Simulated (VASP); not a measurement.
Runs of VASP 6.6.1 on Ni. The structure is that of space group Im-3m (No. 229), or close to it. The cells are those of the table. 

```csv
cell,gap on the mesh (eV),pressure (GPa)
"a = 2.403 Å, angles 109.5°, 1 atom",none,4.0
"a = 2.435 Å, angles 109.5°, 1 atom",none,(a)
"a = 2.387 Å, angles 109.5°, 1 atom",none,8.7
"a = 2.419 Å, angles 109.5°, 1 atom",none,-0.1
```

Alike in all rows: task single point; level PBE; potentials or basis VASP PAW PBE potentials, release 64 (Ni); no spin polarisation; k mesh 55 × 55 × 55; cutoff (eV) 520; smearing fermi-dirac 0.0612256 eV.

Problem. Estimate the missing entries.

Solution. (a) -3.8.

Caveats: the run has no spin polarisation.

A gap of «none» marks levels without a gap at the run's occupations.

Run times: 4 timed runs behind this (PBE single point) took 2.4 to 3.2 min of wall time each, on one MPI rank of Intel Xeon 6975P-C (Granite Rapids). Launch command: `mpirun -np 1 vasp_std > vasp.out`. The hosts were shared, so the times are rough.
